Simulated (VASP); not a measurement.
# Al16SO23 (a cell with a defect) in VASP: electric field gradients with HSE06

Aim: the electric field gradients of Al16SO23 (a cell with a defect) with HSE06.

Program: VASP 6.6.1. These are calculated values, not measurements. Logs are shortened: lines on timing, memory, paths and dates and some standing lists are left out, and cuts for length are marked.

## 1. The cell of the first run

The cell holds a defect, 40 atoms: a = 5.181 Å, b = 10.361 Å, c = 10.361 Å, α = 55.29°, β = 55.29°, γ = 55.29°.

## 2. Electric field gradients, HSE06, collinear spin

POSCAR reads:

```
Al16SO23
1.0
    2.4039417622      1.3879164235      4.3742070937
   -4.8078835245      2.7758328471      8.7484141875
    0.0000000000     -5.5516656942      8.7484141875
Al O S
16 23 1
Direct
    0.6457508050      0.3248777215      0.3185288449
    0.9074914773      0.4182189655      0.3904295624
    0.1515226538      0.0701398654      0.0771318110
    0.3470323861      0.1679747968      0.1851273675
    0.6618953894      0.2982692061      0.8598629455
    0.8623429249      0.4314553084      0.9256994051
    0.1492127541      0.0742414895      0.5759425803
    0.3607724934      0.1757037038      0.6733116227
    0.6412628856      0.8201339924      0.3251136907
    0.8435336471      0.9327546290      0.4231952078
    0.1530177345      0.5804907927      0.0640512905
    0.3510308798      0.6781457233      0.1726668922
    0.6330280437      0.8294931764      0.8258032154
    0.8473028423      0.9266709491      0.9277125604
    0.1217261313      0.5857331439      0.5619323756
    0.3143526051      0.6898567713      0.6868761705
    0.4404898008      0.0242645116      0.3793476479
    0.9450418239      0.1243993119      0.2790378604
    0.0654116268      0.3762810517      0.2086987410
    0.7493474452      0.2166795974      0.0412204038
    0.2659289928      0.2718258649      0.4655539713
    0.5561582633      0.4737088553      0.1221265855
    0.4421851209      0.0309579231      0.8751131790
    0.9551978362      0.1200725159      0.7840787759
    0.0720126462      0.3746216838      0.7234721786
    0.7603359274      0.2204953079      0.5219297458
    0.2510504892      0.2738519750      0.9785878014
    0.4393003526      0.5275373401      0.3691808683
    0.9461127739      0.6259432322      0.2698986688
    0.0503028027      0.8733350506      0.2246472961
    0.7481547948      0.7244422234      0.0252317244
    0.2335112305      0.7806548523      0.4713134681
    0.5537648245      0.9704792703      0.1270777727
    0.4500435854      0.5283162643      0.8747967402
    0.9330083262      0.6322946767      0.7784262580
    0.0427859670      0.8829246945      0.7237730458
    0.7257734630      0.7195313570      0.5301412873
    0.2457690124      0.7805679340      0.9707396599
    0.5547373350      0.9716322413      0.6250290469
    0.5900869575      0.4526066762      0.6245357564
```

INCAR.step1 reads:

```
  PREC = Accurate
  ENCUT = 520
  ISMEAR = -1
  SIGMA = 0.01
  LREAL = False
  LASPH = True
  NELM = 200
  ALGO = Normal
  ISIF = 2
  LWAVE = True
  LCHARG = False
  ISPIN = 2
  MAGMOM = 0 0 0 0 0 0 0 0 0 0 0 0 0 0 0 0 0 0 0 0 0 0 0 0.01 0.12 0.05 0.01 0.01 0.01 0 0 0.01 0 0.01 0 0 0.08 0 0 0.43
  LORBIT = 11
  NUPDOWN = 1.0
  GGA = PE
  EDIFF = 1E-5
  NELECT = 191.0
  NBANDS = 126
  GGA_COMPAT = False
```

INCAR.step2 reads:

```
  PREC = Accurate
  ENCUT = 520
  EDIFF = 1E-8
  ISMEAR = -1
  SIGMA = 0.01
  LREAL = False
  LASPH = True
  NELM = 200
  ALGO = Normal
  ISIF = 2
  LWAVE = False
  LCHARG = False
  ISPIN = 2
  MAGMOM = 0 0 0 0 0 0 0 0 0 0 0 0 0 0 0 0 0 0 0 0 0 0 0 0.01 0.12 0.05 0.01 0.01 0.01 0 0 0.01 0 0.01 0 0 0.08 0 0 0.43
  LORBIT = 11
  NUPDOWN = 1.0
  GGA = PE
  LHFCALC = True
  HFSCREEN = 0.2079
  PRECFOCK = Fast
  LEFG = True
  ISTART = 1
  NELECT = 191.0
  NBANDS = 126
  GGA_COMPAT = False
```

KPOINTS reads:

```
Automatic mesh
0
Gamma
  1 1 1
  0.25 0.25 0.25
```

Potentials or basis: VASP PAW PBE potentials, release 64 (Al, O, S).

Command:

```sh
cat potpaw_PBE.64/Al/POTCAR potpaw_PBE.64/O/POTCAR potpaw_PBE.64/S/POTCAR > POTCAR
cp INCAR.step1 INCAR
mpirun -np 1 vasp_std > vasp.out
cp INCAR.step2 INCAR
mpirun -np 1 vasp_std > vasp.out
```

OUTCAR:

```text
PREC = Accurate
   ENCUT = 520
   EDIFF = 1E-8
   ISMEAR = -1
   LREAL = False
   LASPH = True
   NELM = 200
   ISIF = 2
   ISPIN = 2
   LORBIT = 11
   NUPDOWN = 1.0
   GGA = PE
   LHFCALC = True
   HFSCREEN = 0.2079
   PRECFOCK = Fast
   ISTART = 1
   NELECT = 191.0

 ion  position               nearest neighbor table
   1  0.646  0.325  0.319-  21 1.83  22 1.85  18 1.86  28 1.97  26 2.02  19 2.03   2 2.61   4 2.80
                            12 2.82   8 2.83   2 3.08   6 3.18  10 3.20
   2  0.907  0.418  0.390-  19 1.78  29 1.84  21 1.86  26 2.01  28 2.10  40 2.12   1 2.61  11 2.64
                             7 2.80   1 3.08  15 3.16   4 3.24   9 3.32
   3  0.152  0.070  0.077-  20 1.85  23 1.87  30 1.88  33 1.96  18 1.99  27 1.99   4 2.66  10 2.77
                            14 2.79   6 2.88  12 3.22   5 3.27   4 3.29   8 3.29
   4  0.347  0.168  0.185-  17 1.84  19 1.86  20 1.90  18 1.94  33 1.97  27 1.99   5 2.63   3 2.66
                             9 2.78   1 2.80   7 3.21   2 3.24   3 3.29  11 3.36
   5  0.662  0.298  0.860-  20 1.78  27 1.84  24 1.85  34 2.04  25 2.09  40 2.13   4 2.63   6 2.64
                             8 2.84  14 3.12  16 3.16   3 3.27   6 3.30
   6  0.862  0.431  0.926-  22 1.84  35 1.85  27 1.87  25 2.00  34 2.02  20 2.09   5 2.64  11 2.83
                             3 2.88  15 2.90   1 3.18  13 3.23   5 3.30
   7  0.149  0.074  0.576-  36 1.85  17 1.87  26 1.87  21 1.95  39 1.96  24 2.01   8 2.67  10 2.78
                             2 2.80  14 2.82  16 3.15   4 3.21   8 3.23
   8  0.361  0.176  0.673-  23 1.87  26 1.88  25 1.89  39 1.99  24 1.99  21 2.02   7 2.67  13 2.77
                             1 2.83   5 2.84   7 3.23   3 3.29  15 3.31
   9  0.641  0.820  0.325-  33 1.86  29 1.88  32 1.89  37 1.95  30 2.01  17 2.01  10 2.73   4 2.78
                            12 2.84  16 2.89  14 3.24  10 3.25   2 3.32
  10  0.844  0.933  0.423-  18 1.84  32 1.85  39 1.87  17 1.95  30 1.99  37 2.11   9 2.73  15 2.76
                             3 2.77   7 2.78   1 3.20   9 3.25  13 3.29
  11  0.153  0.580  0.064-  34 1.82  31 1.87  19 1.91  38 1.95  29 1.97  22 2.00   2 2.64  12 2.67
                            14 2.77   6 2.83  16 3.09  12 3.28   4 3.36
  12  0.351  0.678  0.173-  28 1.85  30 1.87  31 1.87  38 1.98  22 1.99  29 1.99  11 2.67  13 2.78
                             1 2.82   9 2.84  15 3.17   3 3.22  11 3.28
  13  0.633  0.829  0.826-  38 1.84  39 1.86  35 1.87  23 1.97  31 1.98  36 2.01  14 2.68  16 2.72
[... 29 lines left out ...]
  39  0.555  0.972  0.625-  13 1.86  10 1.87   7 1.96   8 1.99
  40  0.590  0.453  0.625-   2 2.12   5 2.13  15 2.27  16 2.29

  LATTYP: Found a base centered monoclinic cell.
 ALAT       =    14.1357249094
 B/A-ratio  =     0.6802457681
 C/A-ratio  =     0.3664920514
 COS(beta)  =    -0.1016821369

  Lattice vectors:

 A1 = (   7.2118252867,  -1.3879164236,  -4.3742070938)
 A2 = (   2.4039417622,   6.9395821177,  -4.3742070938)
 A3 = (   2.4039417622,   1.3879164235,   4.3742070937)

Analysis of symmetry for initial positions (statically):
=====================================================================
 Subroutine PRICEL returns:
 Original cell was already a primitive cell.

 Routine SETGRP: Setting up the symmetry group for a
 base centered monoclinic supercell.

 Subroutine GETGRP returns: Found  1 space group operations
 (whereof  1 operations were pure point group operations)
 out of a pool of  4 trial point group operations.

The static configuration has the point symmetry C_1 .

Analysis of symmetry for dynamics (positions and initial velocities):
=====================================================================
 Subroutine PRICEL returns:
 Original cell was already a primitive cell.

 Routine SETGRP: Setting up the symmetry group for a
 base centered monoclinic supercell.

 Subroutine GETGRP returns: Found  1 space group operations
 (whereof  1 operations were pure point group operations)
 out of a pool of  4 trial point group operations.

The dynamic configuration has the point symmetry C_1 .

Analysis of structural, dynamic, and magnetic symmetry:
=====================================================================
 Subroutine PRICEL returns:
 Original cell was already a primitive cell.

 Routine SETGRP: Setting up the symmetry group for a
 base centered monoclinic supercell.

 Subroutine GETGRP returns: Found  1 space group operations
[... 221 lines left out ...]
  band No.  band energies     occupation
      1     -15.6612      1.00000
      2     -14.7441      1.00000
      3     -14.6114      1.00000
      4     -14.5953      1.00000
      5     -14.5481      1.00000
      6     -14.4536      1.00000
[... 99 lines left out ...]
    106      16.4923      0.00000
    107      16.5927      0.00000
 Fermi energy:         5.7552164546

 spin component 2

 k-point     1 :       0.2500    0.2500    0.2500
  band No.  band energies     occupation
      1     -15.6338      1.00000
      2     -14.7222      1.00000
      3     -14.5869      1.00000
      4     -14.5512      1.00000
      5     -14.5098      1.00000
      6     -14.4053      1.00000
[... 99 lines left out ...]
    106      16.5243      0.00000
    107      16.6382      0.00000
 [bands above 107 left out]

------------------------ aborting loop because EDIFF is reached ----------------------------------------

  FORCE on cell =-STRESS in cart. coord.  units (eV):
  Direction    XX          YY          ZZ          XY          YZ          ZX
  --------------------------------------------------------------------------------------
  -------------------------------------------------------------------------------------
  Total       -9.0703440     -9.0794225    -12.7919610      0.0138999     -8.4563036      0.3319326
  in kB      -41.4893375    -41.5308641    -58.5126638      0.0635805    -38.6806095      1.5183176
  external PRESSURE =     -47.1776218 kB  Pullay stress =       0.0000000 kB

 VOLUME and BASIS-vectors are now :
 -----------------------------------------------------------------------------
  energy-cutoff  :      520.00
  volume of cell :      350.27
      direct lattice vectors                 reciprocal lattice vectors
     2.403941762  1.387916424  4.374207094     0.207991728  0.120084080  0.076204287
    -4.807883525  2.775832847  8.748414187    -0.103995864  0.060042040  0.038102144
     0.000000000 -5.551665694  8.748414187    -0.000000000 -0.120084080  0.038102144

 POSITION                                       TOTAL-FORCE (eV/Angst)
 -----------------------------------------------------------------------------------
     -0.00963      0.02969      8.45343         0.034247     -0.019198     -0.001427
      0.17081      0.25289     11.04395         0.164445      0.183414     -0.194197
      0.02703     -0.02321      1.95119        -0.004224     -0.017678      0.024463
      0.02664     -0.07984      4.60708         0.001743     -0.048375     -0.028981
      0.15711     -3.02707     13.02709         0.165371     -0.188501      0.154443
     -0.00136     -2.74467     15.64502        -0.020551     -0.035096     -0.014186
[... 32 lines left out ...]
     -3.33794     -0.00293     16.39479        -0.046941      0.005378      0.002415
     -0.75755     -1.39186     12.00445         0.103129     -0.010449     -0.006083
 -----------------------------------------------------------------------------------
    total drift:                               -0.000008      0.000187      0.000635

  FREE ENERGIE OF THE ION-ELECTRON SYSTEM (eV)
  ---------------------------------------------------
  free  energy   TOTEN  =      -359.7048298258 eV

  energy  without entropy=     -359.7048298258  energy(sigma->0) =     -359.70482983

 Electric field gradients (V/A^2)
---------------------------------------------------------------------
 ion       V_xx      V_yy      V_zz      V_xy      V_xz      V_yz
---------------------------------------------------------------------
   1      -5.233    -4.806    10.040     1.726     2.571    -1.428
   2      10.748    -9.720    -1.028    -4.476    17.397    23.001
   3      -4.294    -2.095     6.389    -1.679    -2.442     0.178
   4      -3.506    -1.673     5.179     5.710    -1.637     1.375
   5       6.772    -5.192    -1.580     5.682   -11.899    24.756
   6      -5.748    -7.673    13.421    -1.550     2.073     4.747
[... 32 lines left out ...]
  39       5.364    -7.665     2.301     0.669    -3.428   -35.249
  40    -124.513   -21.921   146.434   -26.629   -36.714   161.566
---------------------------------------------------------------------

 Electric field gradients after diagonalization (V/A^2)
 (convention: |V_zz| > |V_xx| > |V_yy|)
----------------------------------------------------------------------
 ion       V_xx      V_yy      V_zz     asymmetry (V_yy - V_xx)/ V_zz
----------------------------------------------------------------------
   1      -7.239    -3.306    10.545       0.373
   2      26.971     6.804   -33.775       0.597
   3      -5.569    -1.383     6.952       0.602
   4       5.509     3.193    -8.702       0.266
   5      23.178     8.941   -32.119       0.443
   6      -9.688    -4.896    14.584       0.329
[... 32 lines left out ...]
  39      33.247     5.105   -38.351       0.734
  40    -131.186  -118.707   249.893       0.050
----------------------------------------------------------------------

           NMR quadrupolar parameters

 Cq : quadrupolar parameter    Cq=e*Q*V_zz/h
 eta: asymmetry parameters     (V_yy - V_xx)/ V_zz
 Q  : nuclear electric quadrupole moment in mb (millibarn)
----------------------------------------------------------------------
 ion       Cq(MHz)       eta       Q (mb)
----------------------------------------------------------------------
   1       0.025       0.373       1.000
   2      -0.082       0.597       1.000
   3       0.017       0.602       1.000
   4      -0.021       0.266       1.000
   5      -0.078       0.443       1.000
   6       0.035       0.329       1.000
[... 32 lines left out ...]
  39      -0.093       0.734       1.000
  40       0.604       0.050       1.000
----------------------------------------------------------------------

 total charge

# of ion       s       p       d       tot
------------------------------------------
    1        0.345   0.401   0.000   0.746
    2        0.374   0.450   0.000   0.824
    3        0.341   0.397   0.000   0.739
    4        0.345   0.405   0.000   0.750
    5        0.373   0.445   0.000   0.818
    6        0.340   0.386   0.000   0.726
[... 32 lines left out ...]
   39        1.551   3.655   0.000   5.206
   40        1.360   2.572   0.000   3.932
--------------------------------------------------
tot         42.630  92.972   0.000 135.601

 magnetization (x)

# of ion       s       p       d       tot
------------------------------------------
    1       -0.000  -0.000   0.000  -0.000
    2       -0.002  -0.003   0.000  -0.005
    3        0.000   0.000   0.000   0.000
    4       -0.000   0.000   0.000   0.000
    5       -0.002  -0.002   0.000  -0.003
    6       -0.000  -0.000   0.000  -0.000
[... 32 lines left out ...]
   39        0.000   0.003   0.000   0.003
   40        0.016   0.443   0.000   0.459
--------------------------------------------------
tot          0.024   0.723   0.000   0.746
```

Run time: 57 min. Hardware: 1 thread of Intel Xeon 8259CL, shared host; peak memory 0.97 GiB.

Results:

```
Free energy                                           : -359.7048 eV
Largest force                                         : 0.327 eV/Å
Net moment                                            : 1.00 μB per cell
Site moments                                          : Al -0.00, -0.01, +0.00 (each value once); O +0.00, -0.00, +0.01, +0.10, +0.05, +0.07 (each value once); S +0.46 μB
Largest electric field gradient by atom               : Al +10.5, -33.8, +7.0, -8.7, -32.1, +14.6, +7.9, +6.4, +9.1, +11.7, -12.8, +8.6, +4.9, -20.5, -19.4 (each value once); O -39.0, -40.7, -34.9, -41.9, -49.2, -35.4, -36.6, -48.3, -38.2, -38.3, -47.2, -40.0, -41.8, -45.0, -40.1, -34.8, -36.5, -42.7, +31.4, -35.8, -32.3, -38.4 (each value once); S +249.9 V/Å²
Valence electrons inside the program's atomic spheres : Al 0.75, 0.82, 0.74, 0.73, 0.72, 0.77 (each value once); O 5.21, 5.22, 5.23, 5.20, 5.15, 5.18, 5.19 (each value once); S 3.93
```

Forces in eV/Å, atoms in the order of the input:
```
Al   0.034 -0.019 -0.001
Al   0.164  0.183 -0.194
Al  -0.004 -0.018  0.024
Al   0.002 -0.048 -0.029
Al   0.165 -0.189  0.154
Al  -0.021 -0.035 -0.014
Al   0.024 -0.001 -0.017
Al   0.063 -0.034 -0.028
Al  -0.043  0.049  0.058
Al  -0.046  0.023  0.002
Al  -0.013  0.026  0.050
Al  -0.012  0.020 -0.035
Al  -0.048  0.008  0.018
Al   0.015  0.024 -0.015
Al  -0.252  0.054 -0.103
Al  -0.285 -0.007  0.161
O    0.026  0.044  0.020
O    0.009  0.038 -0.004
O   -0.028 -0.125  0.107
O   -0.024  0.113 -0.117
O   -0.059  0.014 -0.012
O   -0.017  0.007 -0.002
O    0.043 -0.017  0.005
O   -0.050  0.007  0.026
O   -0.019  0.057  0.046
O   -0.081  0.041  0.063
O    0.034  0.039  0.032
O    0.013 -0.016  0.019
O    0.061 -0.049 -0.024
O    0.007 -0.027  0.007
O   -0.017  0.034  0.000
O    0.054 -0.067 -0.058
O   -0.050 -0.005 -0.003
O   -0.007  0.004 -0.048
O    0.086  0.038  0.053
O    0.062 -0.044 -0.021
O    0.106 -0.074 -0.107
O    0.050 -0.044 -0.008
O   -0.047  0.005  0.002
S    0.103 -0.010 -0.006
```

Electric field gradients, principal values (V/Å²):
```
 atom     least    middle  greatest (by size)
 1 Al    -3.306    -7.239              10.545
 2 Al     6.804    26.971             -33.775
 3 Al    -1.383    -5.569               6.952
 4 Al     3.193     5.509              -8.702
 5 Al     8.941    23.178             -32.119
 6 Al    -4.896    -9.688              14.584
 7 Al    -0.810    -7.095               7.904
 8 Al    -0.409    -5.981               6.390
 9 Al    -0.928    -8.164               9.092
10 Al    -3.067    -8.612              11.678
11 Al     4.062     8.760             -12.822
12 Al    -1.248    -7.316               8.564
13 Al    -2.285    -4.722               7.006
14 Al    -1.191    -3.684               4.875
15 Al     3.796    16.667             -20.463
16 Al     0.786    18.610             -19.396
 17 O     9.295    29.737             -39.031
 18 O     7.606    33.085             -40.691
 19 O     0.816    34.116             -34.932
 20 O     7.993    33.902             -41.896
 21 O    21.780    27.431             -49.211
 22 O    11.805    23.589             -35.395
 23 O     2.289    34.307             -36.597
 24 O    20.831    27.478             -48.309
 25 O     7.630    30.605             -38.234
 26 O    12.095    26.249             -38.344
 27 O     5.788    41.435             -47.223
 28 O     8.438    31.523             -39.961
 29 O     2.609    39.202             -41.811
 30 O    13.433    31.560             -44.992
 31 O     5.162    34.938             -40.100
 32 O     0.099    34.682             -34.781
 33 O     5.631    30.845             -36.476
 34 O     9.962    32.740             -42.702
 35 O    -1.628   -29.807              31.435
 36 O     6.582    29.211             -35.793
 37 O     0.509    31.748             -32.256
 38 O     6.278    32.119             -38.398
 39 O     5.105    33.247             -38.351
 40 S  -118.707  -131.186             249.893
```

Caveat: the k points lie up to 1.22 Å⁻¹ apart, too coarse for converged energies, forces and pressures; the cell carries a net charge on a neutralising background, which shifts energy and pressure; the cell is charged against a uniform background, so pressure and absolute levels hang on convention; without QUAD_EFG the Cq values of the log hold for a quadrupole moment of 1 mb, not for the nuclei; the PAW data sets were made with another functional, which shifts forces and pressure a little; the total moment is fixed, so each spin has its own Fermi level and the state may be an excited one.
